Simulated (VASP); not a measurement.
# NaI (rock salt type) in VASP: notebook, part 2 of 2

VASP 6.6.1. Earlier steps stand in the parts before.

### Step 3. Single point, r2SCAN

POSCAR reads:

```
NaI
1.0
    0.0000000000      3.2650000000      3.2650000000
    3.2650000000      0.0000000000      3.2650000000
    3.2650000000      3.2650000000      0.0000000000
Na I
1 1
Direct
    0.0000000000      0.0000000000      0.0000000000
    0.5000000000      0.5000000000      0.5000000000
```

INCAR.step1 reads:

```
PREC = Accurate
ENCUT = 520
ISMEAR = -1
SIGMA = 0.02
LREAL = F
LASPH = T
NELM = 100
NBANDS = 14
GGA = PE
ALGO = Normal
EDIFF = 1E-4
LWAVE = T
LCHARG = F
```

INCAR.step2 reads:

```
PREC = Accurate
ENCUT = 520
EDIFF = 1E-6
ISMEAR = -1
SIGMA = 0.02
LREAL = F
LASPH = T
NELM = 100
ALGO = Normal
ISIF = 2
LWAVE = F
LCHARG = T
METAGGA = R2SCAN
LMIXTAU = T
LELF = T
LVHAR = T
NBANDS = 14
ISTART = 1
```

KPOINTS reads:

```
Automatic mesh
0
Gamma
  6 6 6
```

Potentials or basis: VASP PAW PBE potentials, release 64 (Na_pv, I).

Command:

```
cat potpaw_PBE.64/Na_pv/POTCAR potpaw_PBE.64/I/POTCAR > POTCAR
cp INCAR.step1 INCAR
mpirun -np 1 vasp_std > vasp.out
cp INCAR.step2 INCAR
mpirun -np 1 vasp_std > vasp.out
```

OUTCAR:

```text
PREC = Accurate
   ENCUT = 520
   EDIFF = 1E-6
   ISMEAR = -1
   LREAL = F
   LASPH = T
   NELM = 100
   ISIF = 2
   METAGGA = R2SCAN
   ISTART = 1

 ion  position               nearest neighbor table
   1  0.000  0.000  0.000-
   2  0.500  0.500  0.500-

  LATTYP: Found a face centered cubic cell.
 ALAT       =     6.5300000000

  Lattice vectors:

 A1 = (   0.0000000000,   3.2650000000,   3.2650000000)
 A2 = (   3.2650000000,   0.0000000000,   3.2650000000)
 A3 = (   3.2650000000,   3.2650000000,   0.0000000000)

Analysis of symmetry for initial positions (statically):
=====================================================================
 Subroutine PRICEL returns:
 Original cell was already a primitive cell.

 Routine SETGRP: Setting up the symmetry group for a
 face centered cubic supercell.

 Subroutine GETGRP returns: Found 48 space group operations
 (whereof 48 operations were pure point group operations)
 out of a pool of 48 trial point group operations.

The static configuration has the point symmetry O_h .

Analysis of symmetry for dynamics (positions and initial velocities):
=====================================================================
 Subroutine PRICEL returns:
 Original cell was already a primitive cell.

 Routine SETGRP: Setting up the symmetry group for a
 face centered cubic supercell.

 Subroutine GETGRP returns: Found 48 space group operations
 (whereof 48 operations were pure point group operations)
 out of a pool of 48 trial point group operations.

The dynamic configuration has the point symmetry O_h .

 Subroutine INISYM returns: Found 48 space group operations
 (whereof 48 operations are pure point group operations),
 and found     1 'primitive' translations

----------------------------------------------------------------------------------------

[... 109 lines left out ...]
   LHFCALC =     F    Hartree Fock is set to
   AEXX    =    0.0000 exact exchange contribution
   IVDW    =     0    specifies the selected vdW correction
   LEPSILON=     F    determine dielectric tensor
   LRPA    =     F    only Hartree local field effects (RPA)
 non-spin polarized calculation
  energy-cutoff  :      520.00
  volume of cell :       69.61
 maximum number of plane-waves:      1895
 NGX is ok and might be reduce to    36

 number of electron      13.9999993 magnetization

 Free energy of the ion-electron system (eV)
  ---------------------------------------------------
  ext. energy  EPLUGINS =         0.00000000
  ---------------------------------------------------
  free energy    TOTEN  =       -31.08099614 eV

  energy without entropy =      -31.08099614  energy(sigma->0) =      -31.08099614

 E-fermi :   0.8094     XC(G=0):  -7.9561

 val. band max:        0.2994612826   @ k =   0.0000   0.0000   0.0000
 cond. band min:       4.6589417356   @ k =   0.0000   0.0000   0.0000
 fundamental gap:      4.3594804530
 Fermi energy:         0.8094024453

 k-point     1 :       0.0000    0.0000    0.0000
  band No.  band energies     occupation
      1     -22.9811      2.00000
      2     -22.9808      2.00000
      3     -22.9808      2.00000
      4     -10.9781      2.00000
      5       0.2995      2.00000
      6       0.2995      2.00000
      7       0.2995      2.00000
      8       4.6589      0.00000
      9       8.7733      0.00000
     10       8.7733      0.00000
     11       8.7733      0.00000
     12      10.5837      0.00000
     13      10.5837      0.00000
     14      11.3835      0.00000
[... 241 lines left out ...]
      1     -22.9837      2.00000
      2     -22.9828      2.00000
      3     -22.9824      2.00000
      4     -10.5863      2.00000
      5      -1.3195      2.00000
      6      -0.7693      2.00000
      7      -0.5447      2.00000
      8       6.3483      0.00000
      9       7.3163      0.00000
     10       9.4411      0.00000
     11       9.5999      0.00000
     12      12.7236      0.00000
     13      13.5136      0.00000
     14      13.5429      0.00000

------------------------ aborting loop because EDIFF is reached ----------------------------------------

  FORCE on cell =-STRESS in cart. coord.  units (eV):
  Direction    XX          YY          ZZ          XY          YZ          ZX
  --------------------------------------------------------------------------------------
  -------------------------------------------------------------------------------------
  Total       -0.2456220     -0.2456220     -0.2456220      0.0000000     -0.0000000      0.0000000
  in kB       -5.6532510     -5.6532510     -5.6532510      0.0000000     -0.0000000      0.0000000
  external PRESSURE =      -5.6532510 kB  Pullay stress =       0.0000000 kB

 VOLUME and BASIS-vectors are now :
 -----------------------------------------------------------------------------
  energy-cutoff  :      520.00
  volume of cell :       69.61
      direct lattice vectors                 reciprocal lattice vectors
     0.000000000  3.265000000  3.265000000    -0.153139357  0.153139357  0.153139357
     3.265000000  0.000000000  3.265000000     0.153139357 -0.153139357  0.153139357
     3.265000000  3.265000000  0.000000000     0.153139357  0.153139357 -0.153139357

 POSITION                                       TOTAL-FORCE (eV/Angst)
 -----------------------------------------------------------------------------------
      0.00000      0.00000      0.00000         0.000000     -0.000000      0.000000
      3.26500      3.26500      3.26500        -0.000000      0.000000     -0.000000
 -----------------------------------------------------------------------------------
    total drift:                                0.000000      0.000000      0.000000

  FREE ENERGIE OF THE ION-ELECTRON SYSTEM (eV)
  ---------------------------------------------------
  free  energy   TOTEN  =       -31.0809961386 eV

  energy  without entropy=      -31.0809961386  energy(sigma->0) =      -31.08099614
```

OUTCAR.step1:

```text
PREC = Accurate
   ENCUT = 520
   ISMEAR = -1
   LREAL = F
   LASPH = T
   NELM = 100
[... 480 lines left out ...]
 -----------------------------------------------------------------------------------
      0.00000      0.00000      0.00000         0.000000     -0.000000     -0.000000
      3.26500      3.26500      3.26500        -0.000000      0.000000      0.000000
 -----------------------------------------------------------------------------------
    total drift:                                0.000000      0.000000      0.000000

  FREE ENERGIE OF THE ION-ELECTRON SYSTEM (eV)
  ---------------------------------------------------
  free  energy   TOTEN  =        -5.3874231314 eV

  energy  without entropy=       -5.3874231314  energy(sigma->0) =       -5.38742313
```

Wall time 30 s (1 thread of Intel Xeon 6975P-C (Granite Rapids), shared host); peak memory 0.21 GiB.

Results:

```
Free energy            : -31.0810 eV
Pressure               : -0.6 GPa
Band gap on the k mesh : 4.36 eV
```

Caveat: the PAW data sets were made with another functional, which shifts forces and pressure a little; spin-orbit coupling is left out, which moves the levels of the heavy elements.

### Step 4. Single point, PBE

INCAR reads:

```
SYSTEM = NaI
PREC = Accurate
ENCUT = 520
EDIFF = 1E-6
ISMEAR = -1
SIGMA = 0.1
LREAL = .FALSE.
LASPH = .TRUE.
NELM = 100
ALGO = Normal
ISIF = 2
LWAVE = .FALSE.
LCHARG = .FALSE.
GGA = PE
NBANDS = 14
```

KPOINTS reads:

```
Automatic mesh
0
G
  8 8 8
  0 0 0
```

POSCAR is that of step 3.

Potentials or basis: VASP PAW PBE potentials, release 64 (Na_pv, I).

Command:

```
cat potpaw_PBE.64/Na_pv/POTCAR potpaw_PBE.64/I/POTCAR > POTCAR
mpirun -np 1 vasp_std > vasp.out
```

OUTCAR:

```text
SYSTEM = NaI
   PREC = Accurate
   ENCUT = 520
   EDIFF = 1E-6
   ISMEAR = -1
   LREAL = .FALSE.
   LASPH = .TRUE.
   NELM = 100
   ISIF = 2
   GGA = PE

 ion  position               nearest neighbor table
   1  0.000  0.000  0.000-
   2  0.500  0.500  0.500-

  LATTYP: Found a face centered cubic cell.
 ALAT       =     6.5300000000

  Lattice vectors:

 A1 = (   0.0000000000,   3.2650000000,   3.2650000000)
 A2 = (   3.2650000000,   0.0000000000,   3.2650000000)
 A3 = (   3.2650000000,   3.2650000000,   0.0000000000)

Analysis of symmetry for initial positions (statically):
=====================================================================
 Subroutine PRICEL returns:
 Original cell was already a primitive cell.

 Routine SETGRP: Setting up the symmetry group for a
 face centered cubic supercell.

 Subroutine GETGRP returns: Found 48 space group operations
 (whereof 48 operations were pure point group operations)
 out of a pool of 48 trial point group operations.

The static configuration has the point symmetry O_h .

Analysis of symmetry for dynamics (positions and initial velocities):
=====================================================================
 Subroutine PRICEL returns:
 Original cell was already a primitive cell.

 Routine SETGRP: Setting up the symmetry group for a
 face centered cubic supercell.

 Subroutine GETGRP returns: Found 48 space group operations
 (whereof 48 operations were pure point group operations)
 out of a pool of 48 trial point group operations.

The dynamic configuration has the point symmetry O_h .

 Subroutine INISYM returns: Found 48 space group operations
 (whereof 48 operations are pure point group operations),
 and found     1 'primitive' translations

----------------------------------------------------------------------------------------

                                     Primitive cell

[... 117 lines left out ...]
   AEXX    =    0.0000 exact exchange contribution
   IVDW    =     0    specifies the selected vdW correction
   LEPSILON=     F    determine dielectric tensor
   LRPA    =     F    only Hartree local field effects (RPA)
 non-spin polarized calculation
  energy-cutoff  :      520.00
  volume of cell :       69.61
 maximum number of plane-waves:      1895
 NGX is ok and might be reduce to    36

 number of electron      13.9999993 magnetization

 Free energy of the ion-electron system (eV)
  ---------------------------------------------------
  ext. energy  EPLUGINS =         0.00000000
  ---------------------------------------------------
  free energy    TOTEN  =        -5.38756531 eV

  energy without entropy =       -5.38756531  energy(sigma->0) =       -5.38756531

 E-fermi :   2.6106     XC(G=0):  -7.5991

 val. band max:        0.6262953011   @ k =   0.0000   0.0000   0.0000
 cond. band min:       4.1981759188   @ k =   0.0000   0.0000   0.0000
 fundamental gap:      3.5718806177
 Fermi energy:         2.6105609643

 k-point     1 :       0.0000    0.0000    0.0000
  band No.  band energies     occupation
      1     -21.8460      2.00000
      2     -21.8460      2.00000
      3     -21.8460      2.00000
      4     -10.3254      2.00000
      5       0.6263      2.00000
      6       0.6263      2.00000
      7       0.6263      2.00000
      8       4.1982      0.00000
      9       8.5545      0.00000
     10       8.5545      0.00000
     11       8.5545      0.00000
     12      10.3300      0.00000
     13      10.3300      0.00000
     14      11.0407      0.00000
[... 377 lines left out ...]
      1     -21.8497      2.00000
      2     -21.8474      2.00000
      3     -21.8467      2.00000
      4      -9.9970      2.00000
      5      -1.1967      2.00000
      6      -0.2395      2.00000
      7       0.1662      2.00000
      8       6.7311      0.00000
      9       6.8774      0.00000
     10       8.8073      0.00000
     11       8.8365      0.00000
     12      11.0417      0.00000
     13      11.9428      0.00000
     14      13.2347      0.00000

 [... further k-points ...]

------------------------ aborting loop because EDIFF is reached ----------------------------------------

  FORCE on cell =-STRESS in cart. coord.  units (eV):
  Direction    XX          YY          ZZ          XY          YZ          ZX
  --------------------------------------------------------------------------------------
  -------------------------------------------------------------------------------------
  Total        0.0082302      0.0082302      0.0082302     -0.0000000      0.0000000      0.0000000
  in kB        0.1894270      0.1894270      0.1894270     -0.0000000      0.0000000      0.0000000
  external PRESSURE =       0.1894270 kB  Pullay stress =       0.0000000 kB

 VOLUME and BASIS-vectors are now :
 -----------------------------------------------------------------------------
  energy-cutoff  :      520.00
  volume of cell :       69.61
      direct lattice vectors                 reciprocal lattice vectors
     0.000000000  3.265000000  3.265000000    -0.153139357  0.153139357  0.153139357
     3.265000000  0.000000000  3.265000000     0.153139357 -0.153139357  0.153139357
     3.265000000  3.265000000  0.000000000     0.153139357  0.153139357 -0.153139357

 POSITION                                       TOTAL-FORCE (eV/Angst)
 -----------------------------------------------------------------------------------
      0.00000      0.00000      0.00000         0.000000     -0.000000      0.000000
      3.26500      3.26500      3.26500        -0.000000      0.000000     -0.000000
 -----------------------------------------------------------------------------------
    total drift:                                0.000000      0.000000      0.000000

  FREE ENERGIE OF THE ION-ELECTRON SYSTEM (eV)
  ---------------------------------------------------
  free  energy   TOTEN  =        -5.3875653112 eV

  energy  without entropy=       -5.3875653092  energy(sigma->0) =       -5.38756531
```

Wall time 11 s (1 thread of Intel Xeon 6975P-C (Granite Rapids), shared host); peak memory 0.2 GiB.

Results:

- Free energy: -5.3876 eV
- Pressure: 0.0 GPa
- Band gap on the k mesh: 3.57 eV

Levels at points of the mesh, in eV from the valence-band top:
```tsv
k point	band 3	band 4	band 5	band 6	band 7	band 8	band 9	band 10	band 11	band 12
(0.00, 0.00, 0.00)	-22.47	-10.95	0.00	0.00	0.00	3.57	7.93	7.93	7.93	9.70
(0.50, 0.00, 0.00)	-22.47	-10.66	-2.09	-0.27	-0.27	5.09	7.42	7.42	8.54	10.24
(0.50, 0.50, 0.00)	-22.47	-10.59	-1.82	-0.71	-0.71	4.47	5.60	9.70	11.14	11.14
```

Caveat: spin-orbit coupling is left out, which moves the levels of the heavy elements.

### Step 5. Single point, PBE

INCAR reads:

```
SYSTEM = NaI
ALGO     = Normal         ! electronic algorithm
EDIFF    = 1E-6           ! SCF threshold, eV
ENCUT    = 520            ! plane-wave cutoff, eV
GGA      = PE             ! functional
ISIF     = 2              ! what is computed and relaxed
ISMEAR   = -1             ! smearing method
LASPH    = .TRUE.         ! aspherical terms in the spheres
LCHARG   = .FALSE.        ! write CHGCAR
LREAL    = .FALSE.        ! projectors in reciprocal space
LWAVE    = .FALSE.        ! write WAVECAR
NBANDS   = 14             ! bands
NELM     = 100            ! most SCF steps
PREC     = Accurate       ! precision mode
SIGMA    = 0.1            ! smearing width, eV
```

KPOINTS reads:

```
k-points
0
G
  8 8 8
  0 0 0
```

Edit POSCAR of step 4 so:

```diff
@@ -8,3 +8,3 @@
 Direct
-    0.0000000000      0.0000000000      0.0000000000
+   -0.0030627871      0.0030627871      0.0030627871
     0.5000000000      0.5000000000      0.5000000000
```

Command:

```
cat potpaw_PBE.64/Na_pv/POTCAR potpaw_PBE.64/I/POTCAR > POTCAR
mpirun -np 1 vasp_std > vasp.out
```

Run time: 21 s. Hardware: 1 thread of Intel Xeon 6975P-C (Granite Rapids), shared host; peak memory 0.22 GiB.

It converged, with:

```yaml
Free_energy: -5.3874 eV
Pressure: 0.0 GPa
Largest_force: 0.015 eV/Å
Band_gap_on_the_k_mesh: 3.57 eV
```

Forces on the atoms (eV/Å):
```
Na  -0.015  0.000  0.000
I    0.015  0.000  0.000
```

Levels at points of the mesh, in eV from the valence-band top:
```csv
k point,band 3,band 4,band 5,band 6,band 7,band 8,band 9,band 10,band 11,band 12
"(0.00, 0.00, 0.00)",-22.47,-10.95,0.00,0.00,0.00,3.57,7.93,7.93,7.93,9.70
"(0.50, 0.00, 0.00)",-22.47,-10.66,-2.09,-0.27,-0.27,5.09,7.42,7.42,8.54,10.24
"(0.50, 0.50, 0.00)",-22.47,-10.59,-1.82,-0.71,-0.71,4.47,5.60,9.70,11.14,11.14
"(0.00, 0.50, 0.50)",-22.47,-10.59,-1.82,-0.71,-0.71,4.47,5.60,9.70,11.14,11.14
```

Caveat: spin-orbit coupling is left out, which moves the levels of the heavy elements.

### Step 6. Single point, PBE

INCAR reads:

```
PREC     = Accurate       # precision mode
ENCUT    = 520            # plane-wave cutoff, eV
EDIFF    = 1E-6           # SCF threshold, eV
ISMEAR   = -1             # smearing method
SIGMA    = 0.1            # smearing width, eV
LREAL    = F              # projectors in reciprocal space
LASPH    = T              # aspherical terms in the spheres
NELM     = 80             # most SCF steps
ALGO     = Normal         # electronic algorithm
ISIF     = 2              # what is computed and relaxed
LWAVE    = F              # write WAVECAR
LCHARG   = F              # write CHGCAR
GGA      = PE             # functional
NBANDS   = 14             # bands
```

KPOINTS reads:

```
Automatic mesh
0
Gamma
  8 8 8
```

POSCAR is that of step 5.

Potentials or basis: VASP PAW PBE potentials, release 64 (Na_pv, I).

Command:

```
cat potpaw_PBE.64/Na_pv/POTCAR potpaw_PBE.64/I/POTCAR > POTCAR
mpirun -np 1 vasp_std > vasp.out
```

Wall time 22 s (1 thread of Intel Xeon 6975P-C (Granite Rapids), shared host); peak memory 0.23 GiB.

Results (log left out):

```yaml
Free_energy: -5.3874 eV
Pressure: 0.0 GPa
Largest_force: 0.015 eV/Å
Band_gap_on_the_k_mesh: 3.57 eV
```

Forces on the atoms (eV/Å):
```
Na  -0.015  0.000  0.000
I    0.015  0.000  0.000
```

Levels at points of the mesh, in eV from the valence-band top:
```
           k point  band 5  band 6  band 7  band 8  band 9  band 10
(0.00, 0.00, 0.00)    0.00    0.00    0.00    3.57    7.93     7.93
(0.50, 0.00, 0.00)   -2.09   -0.27   -0.27    5.09    7.42     7.42
(0.50, 0.50, 0.00)   -1.82   -0.71   -0.71    4.47    5.60     9.70
(0.00, 0.50, 0.50)   -1.82   -0.71   -0.71    4.47    5.60     9.70
```

Caveat: spin-orbit coupling is left out, which moves the levels of the heavy elements.

### Step 7. Overview

| level | cell | k mesh | smearing | gap on the mesh (eV) | pressure (GPa) |
| --- | --- | --- | --- | --- | --- |
| r2SCAN | as given, atomic positions A | 6 × 6 × 6 | fermi-dirac 0.02 eV | 4.36 | -0.6 |
| PBE | as given, atomic positions A | 8 × 8 × 8 | fermi-dirac 0.1 eV | 3.57 | 0.0 |
| PBE | as given, atomic positions B | 8 × 8 × 8 | fermi-dirac 0.1 eV | 3.57 | 0.0 |

Alike in all rows: task single point; potentials or basis VASP PAW PBE potentials, release 64 (Na_pv, I); no spin polarisation; cutoff (eV) 520.

The pressure there spans -0.6 GPa (r2SCAN) to 0.0 GPa (PBE); a positive pressure means that this level wants a larger cell, a negative one a smaller.

Caveats: spin-orbit coupling is left out, which moves the levels of the heavy elements; the PAW data sets were made with another functional, which shifts forces and pressure a little (at least some runs).

Total energies depend on the potentials used, so only differences within one code and one set of settings carry meaning.
